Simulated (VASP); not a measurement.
# C (P6/mmm) in VASP: elastic constants with PBE+D3(BJ)

Aim: the elastic constants of C with PBE+D3(BJ).

All numbers are computed with VASP 6.6.1; they aren't measurements. Logs are shortened: lines on timing, memory, paths and dates and some standing lists are left out, and cuts for length are marked.

**1. The cell of the first run**

It takes space group P6/mmm (No. 191, hexagonal). The conventional cell has a = 2.459 Å, b = 2.459 Å, c = 3.340 Å, α = 90.00°, β = 90.00°, γ = 120.00°. Within 1.9 Å of C (site symmetry -6m2) lie 3 C at 1.42 Å.

**2. Elastic constants, PBE+D3(BJ)**

INCAR

```
PREC = Accurate ; ENCUT = 600
EDIFF = 1E-8 ; ISMEAR = -1
SIGMA = 0.15 ; LREAL = F
LASPH = T ; NELM = 100
ALGO = Normal ; ISIF = 3
LWAVE = F ; LCHARG = F
GGA = PE ; IVDW = 12
IBRION = 6 ; NFREE = 2
POTIM = 0.015 ; NSW = 1
```

KPOINTS

```
Automatic mesh
0
Gamma
  18 18 12
```

POSCAR

```
C
1.0
    2.4585135071      0.0000000000      0.0000000000
   -1.2292567536      2.1291351527      0.0000000000
    0.0000000000      0.0000000000      3.3401770879
C
2
Direct
    0.3333333333      0.6666666667      0.0000000000
    0.6666666667      0.3333333333      0.0000000000
```

Potentials or basis: VASP PAW PBE potentials, release 64 (C).

Command:

```sh
> cat potpaw_PBE.64/C/POTCAR > POTCAR
> mpirun -np 1 vasp_std > vasp.out
```

OUTCAR:

```text
PREC = Accurate
   ENCUT = 600
   EDIFF = 1E-8
   ISMEAR = -1
   LREAL = F
   LASPH = T
   NELM = 100
   ISIF = 3
   GGA = PE
   IVDW = 12
   IBRION = 6
   NFREE = 2
   POTIM = 0.015
   NSW = 1
 IVDW          = 12

 ion  position               nearest neighbor table
   1  0.333  0.667  0.000-   2 1.42   2 1.42   2 1.42
   2  0.667  0.333  0.000-   1 1.42   1 1.42   1 1.42

  LATTYP: Found a hexagonal cell.
 ALAT       =     2.4585135071
 C/A-ratio  =     1.3586165292

  Lattice vectors:

 A1 = (   2.4585135071,   0.0000000000,   0.0000000000)
 A2 = (  -1.2292567536,   2.1291351527,   0.0000000000)
 A3 = (   0.0000000000,   0.0000000000,   3.3401770879)

Analysis of symmetry for initial positions (statically):
=====================================================================
 Subroutine PRICEL returns:
 Original cell was already a primitive cell.

 Routine SETGRP: Setting up the symmetry group for a
 hexagonal supercell.

 Subroutine GETGRP returns: Found 24 space group operations
 (whereof 24 operations were pure point group operations)
 out of a pool of 24 trial point group operations.

The static configuration has the point symmetry D_6h.

Analysis of symmetry for dynamics (positions and initial velocities):
=====================================================================
 Subroutine PRICEL returns:
 Original cell was already a primitive cell.

 Routine SETGRP: Setting up the symmetry group for a
 hexagonal supercell.

 Subroutine GETGRP returns: Found 24 space group operations
 (whereof 24 operations were pure point group operations)
 out of a pool of 24 trial point group operations.

The dynamic configuration has the point symmetry D_6h.

 Subroutine INISYM returns: Found 24 space group operations
 (whereof 24 operations are pure point group operations),
 and found     1 'primitive' translations

----------------------------------------------------------------------------------------

                                     Primitive cell

  volume of cell :      17.4842

  direct lattice vectors                    reciprocal lattice vectors
     2.458513507  0.000000000  0.000000000     0.406749850  0.234837135  0.000000000
    -1.229256754  2.129135153  0.000000000     0.000000000  0.469674271  0.000000000
     0.000000000  0.000000000  3.340177088     0.000000000  0.000000000  0.299385324

  length of vectors
     2.458513507  2.458513507  3.340177088     0.469674271  0.469674271  0.299385324

  position of ions in fractional coordinates (direct lattice)
     0.333333333  0.666666667  0.000000000
     0.666666667  0.333333333  0.000000000

  ion indices of the primitive-cell ions
   primitive index   ion index
                 1           1
                 2           2

----------------------------------------------------------------------------------------

 KPOINTS: Automatic mesh

Automatic generation of k-mesh.
 Grid dimensions read from file:
 generate k-points for:   18   18   12

 Generating k-lattice:

  Cartesian coordinates                     Fractional coordinates (reciprocal lattice)
     0.022597214  0.013046508  0.000000000     0.055555556  0.000000000  0.000000000
     0.000000000  0.026093015  0.000000000     0.000000000  0.055555556  0.000000000
     0.000000000  0.000000000  0.024948777     0.000000000  0.000000000  0.083333333

  Length of vectors
     0.026093015  0.026093015  0.024948777

  Shift w.r.t. Gamma in fractional coordinates (k-lattice)
     0.000000000  0.000000000  0.000000000

 Subroutine IBZKPT returns following result:
 ===========================================

 Found    259 irreducible k-points:

 Following reciprocal coordinates:
            Coordinates               Weight
  0.000000  0.000000  0.000000      1.000000
  0.055556  0.000000  0.000000      6.000000
  0.111111  0.000000  0.000000      6.000000
  0.166667  0.000000  0.000000      6.000000
  0.222222  0.000000  0.000000      6.000000
  0.277778  0.000000  0.000000      6.000000
[... 16 lines left out ...]
  0.333333  0.111111  0.000000     12.000000
  0.388889  0.111111  0.000000     12.000000
 [... further k-points ...]
   k-points           NKPTS =    259   k-points in BZ     NKDIM =    259   number of bands    NBANDS=      8
   number of dos      NEDOS =    301   number of ions     NIONS =      2
   total plane-waves  NPLWV =  11200
   dimension x,y,z NGX =    20 NGY =   20 NGZ =   28
   dimension x,y,z NGXF=    40 NGYF=   40 NGZF=   56
   ions per type =               2
   NGX,Y,Z   is equivalent  to a cutoff of  13.52, 13.52, 13.94 a.u.
   NGXF,Y,Z  is equivalent  to a cutoff of  27.05, 27.05, 27.87 a.u.
 SYSTEM =  unknown system
   PREC   = accura    normal or accurate (medium, high low for compatibility)
   ISTART =      0    job   : 0-new  1-cont  2-samecut
   ICHARG =      2    charge: 1-file 2-atom 10-const
   ISPIN  =      1    spin polarized calculation?
   LNONCOLLINEAR =      F non collinear calculations
   LSORBIT =      F    spin-orbit coupling
   LASPH  =      T    aspherical Exc in radial PAW
   ENCUT  =  600.0 eV  44.10 Ry    6.64 a.u.   4.91  4.91  6.67*2*pi/ulx,y,z
   NELM   =    100;   NELMIN=  2; NELMDL= -5     # of ELM steps
   EDIFF  = 0.1E-07   stopping-criterion for ELM
   LREAL  =      F    real-space projection
   EDIFFG = 0.1E-06   stopping-criterion for IOM
   NSW    =     61    number of steps for IOM
   IBRION =      6    ionic relax: 0-MD 1-quasi-New 2-CG
   NFREE  =      2    steps in history (QN), initial steepest desc. (CG)
   ISIF   =      3    stress and relaxation
   ISYM   =      2    0-nonsym 1-usesym 2-fastsym
   POTIM  = 0.0150    time-step for ionic-motion
   TEBEG  =    0.0;   TEEND  =   0.0 temperature during run
   PSTRESS=    0.0 pullay stress
   NELECT =       8.0000    total number of electrons
   NUPDOWN=      -1.0000    fix difference up-down
   EMIN   =  10.00;   EMAX   =-10.00  energy-range for DOS
   EFERMI =   0.00;   METHOD = LEGACY
   ISMEAR =    -1;   SIGMA  =   0.15  broadening in eV -4-tet -1-fermi 0-gaus
   EFERMI_NEDOS =   21; number of points for ismear=-14 and -15
   IALGO  =     38    algorithm
   IMIX   =      4    mixing-type and parameters
     AMIX     =   0.40;   BMIX     =  1.00
     AMIX_MAG =   1.60;   BMIX_MAG =  1.00
  volume/ion in A,a.u.               =       8.74        58.99
  Fermi-wavevector in a.u.,A,eV,Ry     =   1.261507  2.383903 21.652316  1.591400
  Thomas-Fermi vector in A             =   2.394963
   LORBIT       =      0    0 simple, 1 ext, 2 COOP (PROOUT), +10 PAW based schemes
   GGA     = PE    functional components
   LHFCALC =     F    Hartree Fock is set to
   AEXX    =    0.0000 exact exchange contribution
   IVDW    =    12    specifies the selected vdW correction
   LEPSILON=     F    determine dielectric tensor
   LRPA    =     F    only Hartree local field effects (RPA)
 finite differences with symmetry
 non-spin polarized calculation
  energy-cutoff  :      600.00
  volume of cell :       17.48
 maximum number of plane-waves:       603
 NGX is ok and might be reduce to    20

--------------------------------------- Ionic step        1  -------------------------------------------

 number of electron       7.9999999 magnetization

 Free energy of the ion-electron system (eV)
  ---------------------------------------------------
  ext. energy  EPLUGINS =         0.00000000
  ---------------------------------------------------
  free energy    TOTEN  =       -18.39858504 eV

  energy without entropy =      -18.39419317  energy(sigma->0) =      -18.39638911

------------------------ aborting loop because EDIFF is reached ----------------------------------------

 Edisp (eV)   -0.31436

 E8    (eV) :    -0.0891
[... 105 lines left out ...]
  FREE ENERGIE OF THE ION-ELECTRON SYSTEM (eV)
  ---------------------------------------------------
  free  energy   TOTEN  =       -18.6931583434 eV

  energy  without entropy=      -18.6890185709  energy(sigma->0) =      -18.69108846

[... ionic steps 4 to 14 ...]

--------------------------------------- Ionic step       15  -------------------------------------------

 number of electron       7.9999999 magnetization

------------------------ aborting loop because EDIFF is reached ----------------------------------------
[... 75 lines left out ...]
--------------------------------------- Ionic step       17  -------------------------------------------

 number of electron       7.9999999 magnetization

 Free energy of the ion-electron system (eV)
  ---------------------------------------------------
  ext. energy  EPLUGINS =         0.00000000
  ---------------------------------------------------
  free energy    TOTEN  =       -18.39669770 eV

  energy without entropy =      -18.39230131  energy(sigma->0) =      -18.39449951

 E-fermi :   4.8015     XC(G=0): -10.3512

 val. band max:        4.7748631827   @ k =   0.3333   0.3333   0.2500
 cond. band min:       5.0212188816   @ k =   0.3333   0.2778   0.5000
 fundamental gap:      0.2463556989
 Fermi energy:         4.8015137514

 k-point     1 :       0.0000    0.0000    0.0000
  band No.  band energies     occupation
      1     -14.9390      2.00000
      2      -1.7920      2.00000
      3       1.7639      2.00000
      4       1.7639      2.00000
      5       9.0762      0.00000
      6      13.1296      0.00000
      7      13.1296      0.00000
      8      16.5670      0.00000
[... 243 lines left out ...]
 k-point    24 :       0.3889    0.1111    0.0000
  band No.  band energies     occupation
      1     -10.1855      2.00000
      2      -7.5270      2.00000
      3      -2.4923      2.00000
      4       3.0614      1.99998
      5       7.7844      0.00000
      6      13.3085      0.00000
      7      15.0021      0.00000
      8      17.6688      0.00000

 [... further k-points ...]

------------------------ aborting loop because EDIFF is reached ----------------------------------------

 Edisp (eV)   -0.31436

 E8    (eV) :    -0.0891
[... 25 lines left out ...]
  FREE ENERGIE OF THE ION-ELECTRON SYSTEM (eV)
  ---------------------------------------------------
  free  energy   TOTEN  =       -18.7110578242 eV

  energy  without entropy=      -18.7066614409  energy(sigma->0) =      -18.70885963

 INTERNAL STRAIN TENSORS FROM STRAINED CELLS
 ============================================

 INTERNAL STRAIN TENSOR FOR ION    1 for displacements in x,y,z  (eV/Angst):
          X           Y           Z          XY          YZ          ZX
  --------------------------------------------------------------------------------
  x     0.00000    -0.00000     0.00000   -12.02570    -0.00000     0.00000
  y   -12.07096    12.12568     0.00000     0.00005     0.00072    -0.00088
  z     0.00000     0.00000     0.00000    -0.00000     0.00117     0.00000

 INTERNAL STRAIN TENSORS FROM DISPLACED ATOMS
 ============================================

 INTERNAL STRAIN TENSOR FOR ION    1 for displacements in x,y,z  (eV/Angst):
          X           Y           Z          XY          YZ          ZX
  --------------------------------------------------------------------------------
  x     0.00000    -0.00000     0.00000   -12.03917     0.00000     0.00000
  y   -12.03917    12.03917    -0.00000    -0.00000     0.00000     0.00000
  z     0.00000     0.00000     0.00000    -0.00000     0.00000     0.00000

 INTERNAL STRAIN TENSOR FOR ION    2 for displacements in x,y,z  (eV/Angst):
          X           Y           Z          XY          YZ          ZX
  --------------------------------------------------------------------------------
  x    -0.00000     0.00000    -0.00000    12.03917     0.00000     0.00000
  y    12.03917   -12.03917     0.00000     0.00000     0.00000     0.00000
  z     0.00000     0.00000     0.00000     0.00000     0.00000    -0.00000

 Eigenvectors and eigenvalues of the dynamical matrix
 ----------------------------------------------------

   1 f  =   47.163987 THz   296.340067 2PiTHz 1573.221251 cm-1   195.054488 meV
             X         Y         Z           dx          dy          dz
     -0.000000  1.419423  0.000000    -0.478485    0.520627   -0.000000
      1.229257  0.709712  0.000000     0.478485   -0.520627    0.000000
[... 16 lines left out ...]
   5 f  =    0.000000 THz     0.000000 2PiTHz    0.000000 cm-1     0.000000 meV
             X         Y         Z           dx          dy          dz
     -0.000000  1.419423  0.000000    -0.000000    0.000000    0.707107
      1.229257  0.709712  0.000000     0.000000    0.000000    0.707107

   6 f/i=    0.000000 THz     0.000002 2PiTHz    0.000012 cm-1     0.000002 meV
             X         Y         Z           dx          dy          dz
     -0.000000  1.419423  0.000000    -0.471655    0.526822    0.000000
      1.229257  0.709712  0.000000    -0.471655    0.526822    0.000000

--------------------------------------------------------------------------------------------------------

 ELASTIC MODULI CONTR FROM IONIC RELAXATION (kBar)
 Direction    XX          YY          ZZ          XY          YZ          ZX
 --------------------------------------------------------------------------------
 XX        -242.9906    242.9906     -0.0000      0.0000      0.0000     -0.0000
 YY         242.9906   -242.9906      0.0000      0.0000      0.0000      0.0000
 ZZ          -0.0000      0.0000     -0.0000      0.0000      0.0000     -0.0000
 XY           0.0000      0.0000      0.0000   -242.9906      0.0000     -0.0000
 YZ           0.0000      0.0000      0.0000      0.0000      0.0000      0.0000
 ZX          -0.0000      0.0000     -0.0000     -0.0000      0.0000     -0.0000
 --------------------------------------------------------------------------------

 TOTAL ELASTIC MODULI (kBar)
 Direction    XX          YY          ZZ          XY          YZ          ZX
 --------------------------------------------------------------------------------
 XX       11189.5787   2288.7403    -81.4113     -0.0000      0.0000      0.0000
 YY        2288.7403  11189.5787    -81.4113     -0.0000      0.0000      0.0000
 ZZ         -81.4113    -81.4113    610.2592      0.0000     -0.0000     -0.0000
 XY          -0.0000     -0.0000      0.0000   4450.4192     -0.0000     -0.0000
 YZ           0.0000     -0.0000      0.0000      0.0000    -81.5090      0.0000
 ZX           0.0000      0.0000     -0.0000      0.0000      0.0000    -81.5088
 --------------------------------------------------------------------------------
```

It took 21 min on 1 thread of Oxide Virtual Turin-like, shared host; peak memory 0.4 GiB.

Results:

- Voigt bulk modulus: 306 GPa
- Highest phonon frequency at Γ: 1573 cm⁻¹
- Dispersion energy per atom: -0.157 eV

Phonon frequencies in cm⁻¹ (negative: imaginary):
```csv
q point,frequencies
"(0.000, 0.000, 0.000)",0 0 0 871 1573 1573
```

Elastic tensor in Voigt notation (GPa, in the Cartesian axes of the cell as first typed):
```
1122  232   -5    0    0    0
 232 1122   -5    0    0    0
  -5   -5   64    0    0    0
   0    0    0   -8    0    0
   0    0    0    0   -8    0
   0    0    0    0    0  445
```

Clamped-ion elastic tensor (GPa):
```
1146  208   -5    0    0    0
 208 1146   -5    0    0    0
  -5   -5   64    0    0    0
   0    0    0   -8    0    0
   0    0    0    0   -8    0
   0    0    0    0    0  469
```

Note on the elastic constants: the pressures along x, y and z are 3.2, 3.2 and 2.7 GPa, from OUTCAR's first "in kB" line. By the convention of its IBRION = 6 tables, VASP leaves the pressure out of the nine constants of the upper-left block (C11, C12, …, C33). The slopes of stress against strain, which give the moduli and decide stability, include it. So each of those nine had the mean of the pressures along its two axes added, and the others, such as C44, are unchanged. For a stress that isn't hydrostatic this is approximate, and the constants may still be off by about 0.51 GPa. That makes C11 1122 GPa in place of 1119, and the Voigt bulk modulus 306 GPa in place of 303. The table in the OUTCAR excerpt is as VASP printed it.

Caveat: the cell is under stress, which shifts elastic constants; the elastic tensor has a negative eigenvalue, so either the cell is unstable as it stands or the mesh is too thin.
